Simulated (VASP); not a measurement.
# WS (F-43m) in VASP: single point with PBEsol

Aim: the single point of WS with PBEsol.

All numbers are computed with VASP 6.6.1; they aren't measurements. Logs are shortened: lines on timing, memory, paths and dates and some standing lists are left out, and cuts for length are marked.

## 1. The cell of the first run

Symmetry: F-43m, No. 216, cubic system. The conventional cell has a = 5.762 Å, b = 5.762 Å, c = 5.762 Å, α = 90.00°, β = 90.00°, γ = 90.00°. Within 3.3 Å of W (site symmetry -43m) lie 4 S at 2.50 Å. Within 3.3 Å of S (site symmetry -43m) lie 4 W at 2.50 Å.

## 2. Single point, PBEsol

Contents of INCAR:

```
SYSTEM = WS
ALGO = Normal ; EDIFF = 1E-6
ENCUT = 500 ; GGA = PS
GGA_COMPAT = .False. ; ISIF = 2
ISMEAR = 0 ; LASPH = .True.
LCHARG = .False. ; LREAL = .False.
LWAVE = .False. ; NBANDS = 17
NELM = 120 ; PREC = Accurate
SIGMA = 0.1
```

Contents of KPOINTS:

```
k-points
0
Gamma
  14 14 14
  0 0 0
```

Contents of POSCAR:

```
WS
1.0
    0.0000000000      2.8811171389      2.8811171389
    2.8811171389      0.0000000000      2.8811171389
    2.8811171389      2.8811171389      0.0000000000
W S
1 1
Direct
    0.0000000000      0.0000000000      0.0000000000
    0.2500000000      0.2500000000      0.2500000000
```

Potentials or basis: VASP PAW PBE potentials, release 64 (W_sv, S).

On the command line:

```bash
cat potpaw_PBE.64/W_sv/POTCAR potpaw_PBE.64/S/POTCAR > POTCAR
mpirun -np 1 vasp_std > vasp.out
```

OUTCAR:

```text
SYSTEM = WS
   EDIFF = 1E-6
   ENCUT = 500
   GGA = PS
   ISIF = 2
   ISMEAR = 0
   LASPH = .True.
   LREAL = .False.
   NELM = 120
   PREC = Accurate

 ion  position               nearest neighbor table
   1  0.000  0.000  0.000-   2 2.50   2 2.50   2 2.50   2 2.50
   2  0.250  0.250  0.250-   1 2.50   1 2.50   1 2.50   1 2.50

  LATTYP: Found a face centered cubic cell.
 ALAT       =     5.7622342778

  Lattice vectors:

 A1 = (   0.0000000000,   2.8811171389,   2.8811171389)
 A2 = (   2.8811171389,   0.0000000000,   2.8811171389)
 A3 = (   2.8811171389,   2.8811171389,   0.0000000000)

Analysis of symmetry for initial positions (statically):
=====================================================================
 Subroutine PRICEL returns:
 Original cell was already a primitive cell.

 Routine SETGRP: Setting up the symmetry group for a
 face centered cubic supercell.

 Subroutine GETGRP returns: Found 24 space group operations
 (whereof 24 operations were pure point group operations)
 out of a pool of 48 trial point group operations.

The static configuration has the point symmetry T_d .

Analysis of symmetry for dynamics (positions and initial velocities):
=====================================================================
 Subroutine PRICEL returns:
 Original cell was already a primitive cell.

 Routine SETGRP: Setting up the symmetry group for a
 face centered cubic supercell.

 Subroutine GETGRP returns: Found 24 space group operations
 (whereof 24 operations were pure point group operations)
 out of a pool of 48 trial point group operations.

The dynamic configuration has the point symmetry T_d .

 Subroutine INISYM returns: Found 24 space group operations
 (whereof 24 operations are pure point group operations),
 and found     1 'primitive' translations

----------------------------------------------------------------------------------------

                                     Primitive cell

  volume of cell :      47.8314

  direct lattice vectors                    reciprocal lattice vectors
     0.000000000  2.881117139  2.881117139    -0.173543794  0.173543794  0.173543794
     2.881117139  0.000000000  2.881117139     0.173543794 -0.173543794  0.173543794
     2.881117139  2.881117139  0.000000000     0.173543794  0.173543794 -0.173543794

  length of vectors
     4.074514933  4.074514933  4.074514933     0.300586669  0.300586669  0.300586669

  position of ions in fractional coordinates (direct lattice)
     0.000000000  0.000000000  0.000000000
     0.250000000  0.250000000  0.250000000

  ion indices of the primitive-cell ions
   primitive index   ion index
                 1           1
                 2           2

----------------------------------------------------------------------------------------

 KPOINTS: k-points

Automatic generation of k-mesh.
 Grid dimensions read from file:
 generate k-points for:   14   14   14

 Generating k-lattice:

  Cartesian coordinates                     Fractional coordinates (reciprocal lattice)
    -0.012395985  0.012395985  0.012395985     0.071428571  0.000000000  0.000000000
     0.012395985 -0.012395985  0.012395985     0.000000000  0.071428571  0.000000000
     0.012395985  0.012395985 -0.012395985     0.000000000  0.000000000  0.071428571

  Length of vectors
     0.021470476  0.021470476  0.021470476

  Shift w.r.t. Gamma in fractional coordinates (k-lattice)
     0.000000000  0.000000000  0.000000000

 Subroutine IBZKPT returns following result:
 ===========================================

 Found    104 irreducible k-points:

 Following reciprocal coordinates:
            Coordinates               Weight
  0.000000  0.000000  0.000000      1.000000
  0.071429  0.000000  0.000000      8.000000
  0.142857  0.000000  0.000000      8.000000
  0.214286  0.000000  0.000000      8.000000
  0.285714  0.000000  0.000000      8.000000
  0.357143  0.000000  0.000000      8.000000
[... 16 lines left out ...]
  0.214286  0.142857  0.000000     24.000000
  0.285714  0.142857  0.000000     24.000000
 [... further k-points ...]
   k-points           NKPTS =    104   k-points in BZ     NKDIM =    104   number of bands    NBANDS=     17
   number of dos      NEDOS =    301   number of ions     NIONS =      2
   total plane-waves  NPLWV =  27000
   dimension x,y,z NGX =    30 NGY =   30 NGZ =   30
   dimension x,y,z NGXF=    60 NGYF=   60 NGZF=   60
   ions per type =               1   1
   NGX,Y,Z   is equivalent  to a cutoff of  12.24, 12.24, 12.24 a.u.
   NGXF,Y,Z  is equivalent  to a cutoff of  24.48, 24.48, 24.48 a.u.
 SYSTEM =  WS
   PREC   = accura    normal or accurate (medium, high low for compatibility)
   ISTART =      0    job   : 0-new  1-cont  2-samecut
   ICHARG =      2    charge: 1-file 2-atom 10-const
   ISPIN  =      1    spin polarized calculation?
   LNONCOLLINEAR =      F non collinear calculations
   LSORBIT =      F    spin-orbit coupling
   LASPH  =      T    aspherical Exc in radial PAW
   ENCUT  =  500.0 eV  36.75 Ry    6.06 a.u.   7.43  7.43  7.43*2*pi/ulx,y,z
   NELM   =    120;   NELMIN=  2; NELMDL= -5     # of ELM steps
   EDIFF  = 0.1E-05   stopping-criterion for ELM
   LREAL  =      F    real-space projection
   EDIFFG = 0.1E-04   stopping-criterion for IOM
   NSW    =      0    number of steps for IOM
   IBRION =     -1    ionic relax: 0-MD 1-quasi-New 2-CG
   NFREE  =      0    steps in history (QN), initial steepest desc. (CG)
   ISIF   =      2    stress and relaxation
   ISYM   =      2    0-nonsym 1-usesym 2-fastsym
   POTIM  = 0.5000    time-step for ionic-motion
   TEBEG  =    0.0;   TEEND  =   0.0 temperature during run
   PSTRESS=    0.0 pullay stress
   NELECT =      20.0000    total number of electrons
   NUPDOWN=      -1.0000    fix difference up-down
   EMIN   =  10.00;   EMAX   =-10.00  energy-range for DOS
   EFERMI =   0.00;   METHOD = LEGACY
   ISMEAR =     0;   SIGMA  =   0.10  broadening in eV -4-tet -1-fermi 0-gaus
   EFERMI_NEDOS =   21; number of points for ismear=-14 and -15
   IALGO  =     38    algorithm
   IMIX   =      4    mixing-type and parameters
     AMIX     =   0.40;   BMIX     =  1.00
     AMIX_MAG =   1.60;   BMIX_MAG =  1.00
  volume/ion in A,a.u.               =      23.92       161.39
  Fermi-wavevector in a.u.,A,eV,Ry     =   1.224186  2.313375 20.390103  1.498630
  Thomas-Fermi vector in A             =   2.359269
   LORBIT       =      0    0 simple, 1 ext, 2 COOP (PROOUT), +10 PAW based schemes
   GGA     = PS    functional components
   LHFCALC =     F    Hartree Fock is set to
   AEXX    =    0.0000 exact exchange contribution
   IVDW    =     0    specifies the selected vdW correction
   LEPSILON=     F    determine dielectric tensor
   LRPA    =     F    only Hartree local field effects (RPA)
 non-spin polarized calculation
 Gauss-broadening in eV      SIGMA  =   0.10
  energy-cutoff  :      500.00
  volume of cell :       47.83
 maximum number of plane-waves:      1243
 NGX is ok and might be reduce to    30

 number of electron      20.0000000 magnetization

 Free energy of the ion-electron system (eV)
  ---------------------------------------------------
  ext. energy  EPLUGINS =         0.00000000
  ---------------------------------------------------
  free energy    TOTEN  =       -16.24002802 eV

  energy without entropy =      -16.22259580  energy(sigma->0) =      -16.23131191

 E-fermi :   5.2788     XC(G=0): -10.1440

 val. band max:        5.2717493102   @ k =   0.4286   0.1429   0.0000
 cond. band min:       5.2945585899   @ k =  -0.4286   0.1429   0.0000
 fundamental gap:      0.0228092797
 Fermi energy:         5.2788455836

 k-point     1 :       0.0000    0.0000    0.0000
  band No.  band energies     occupation
      1     -69.0813      2.00000
      2     -33.2536      2.00000
      3     -33.2536      2.00000
      4     -33.2536      2.00000
      5      -9.3269      2.00000
      6       0.1549      2.00000
[... 9 lines left out ...]
     16      11.9960      0.00000
     17      11.9960      0.00000

 k-point     2 :       0.0714    0.0000    0.0000
  band No.  band energies     occupation
      1     -69.0813      2.00000
      2     -33.2550      2.00000
      3     -33.2538      2.00000
      4     -33.2538      2.00000
      5      -9.2981      2.00000
      6       0.0741      2.00000
[... 9 lines left out ...]
     16      12.0401      0.00000
     17      12.0401      0.00000

 k-point     3 :       0.1429    0.0000    0.0000
  band No.  band energies     occupation
      1     -69.0812      2.00000
      2     -33.2589      2.00000
      3     -33.2544      2.00000
      4     -33.2544      2.00000
      5      -9.2166      2.00000
      6      -0.1229      2.00000
[... 9 lines left out ...]
     16      12.1944      0.00000
     17      12.1944      0.00000

 k-point     4 :       0.2143    0.0000    0.0000
  band No.  band energies     occupation
      1     -69.0811      2.00000
      2     -33.2646      2.00000
      3     -33.2553      2.00000
      4     -33.2553      2.00000
      5      -9.0969      2.00000
      6      -0.3483      2.00000
[... 9 lines left out ...]
     16      12.4825      0.00000
     17      12.4825      0.00000
[... 343 lines left out ...]
      1     -69.0812      2.00000
      2     -33.2590      2.00000
      3     -33.2556      2.00000
      4     -33.2556      2.00000
      5      -9.1797      2.00000
      6      -0.2361      2.00000
[... 9 lines left out ...]
     16      12.3259      0.00000
     17      12.3259      0.00000

 k-point    23 :       0.2143    0.1429    0.0000
  band No.  band energies     occupation
      1     -69.0811      2.00000
      2     -33.2627      2.00000
      3     -33.2566      2.00000
      4     -33.2564      2.00000
      5      -9.0901      2.00000
      6      -0.4030      2.00000
[... 9 lines left out ...]
     16      12.4045      0.00000
     17      12.5734      0.00000

 k-point    24 :       0.2857    0.1429    0.0000
  band No.  band energies     occupation
      1     -69.0810      2.00000
      2     -33.2678      2.00000
      3     -33.2576      2.00000
      4     -33.2574      2.00000
      5      -8.9722      2.00000
      6      -0.5519      2.00000
[... 9 lines left out ...]
     16      12.3758      0.00000
     17      12.9114      0.00000

 [... further k-points ...]

------------------------ aborting loop because EDIFF is reached ----------------------------------------

  FORCE on cell =-STRESS in cart. coord.  units (eV):
  Direction    XX          YY          ZZ          XY          YZ          ZX
  --------------------------------------------------------------------------------------
  -------------------------------------------------------------------------------------
  Total       -7.3552676     -7.3552676     -7.3552676      0.0000000      0.0000000      0.0000000
  in kB     -246.3748187   -246.3748187   -246.3748187      0.0000000      0.0000000      0.0000000
  external PRESSURE =    -246.3748187 kB  Pullay stress =       0.0000000 kB

 VOLUME and BASIS-vectors are now :
 -----------------------------------------------------------------------------
  energy-cutoff  :      500.00
  volume of cell :       47.83
      direct lattice vectors                 reciprocal lattice vectors
     0.000000000  2.881117139  2.881117139    -0.173543794  0.173543794  0.173543794
     2.881117139  0.000000000  2.881117139     0.173543794 -0.173543794  0.173543794
     2.881117139  2.881117139  0.000000000     0.173543794  0.173543794 -0.173543794

 POSITION                                       TOTAL-FORCE (eV/Angst)
 -----------------------------------------------------------------------------------
      0.00000      0.00000      0.00000         0.000000      0.000000     -0.000000
      1.44056      1.44056      1.44056        -0.000000     -0.000000      0.000000
 -----------------------------------------------------------------------------------
    total drift:                               -0.000000     -0.000000     -0.000000

  FREE ENERGIE OF THE ION-ELECTRON SYSTEM (eV)
  ---------------------------------------------------
  free  energy   TOTEN  =       -16.2400280156 eV

  energy  without entropy=      -16.2225958047  energy(sigma->0) =      -16.23131191
```

Wall time 72 s (1 thread of Intel Xeon 8481C, shared host); peak memory 0.22 GiB.

Results:

| Property | Result |
| --- | --- |
| Free energy | -16.2400 eV |
| Pressure | -24.6 GPa |
| Band gap on the k mesh | zero (bands 10 and 11 overlap by 0.45 eV) |

Levels at points of the mesh, in eV from the Fermi level:
```tsv
k point	band 7	band 8	band 9	band 10	band 11	band 12	band 13	band 14
(0.00, 0.00, 0.00)	-5.12	-5.12	-0.44	-0.44	-0.10	3.60	3.60	3.60
(0.50, 0.00, 0.00)	-4.80	-4.80	-0.20	-0.10	-0.10	1.84	1.84	2.64
(0.50, 0.50, 0.00)	-4.31	-4.31	-1.47	-0.50	0.48	0.79	0.79	5.63
```

Caveat: the cell stands under tension; the PAW data sets were made with another functional, which shifts forces and pressure a little; spin-orbit coupling is left out, which moves the levels of the heavy elements.

The gap in the log of VASP goes by the Fermi energy; the results here count the filled bands.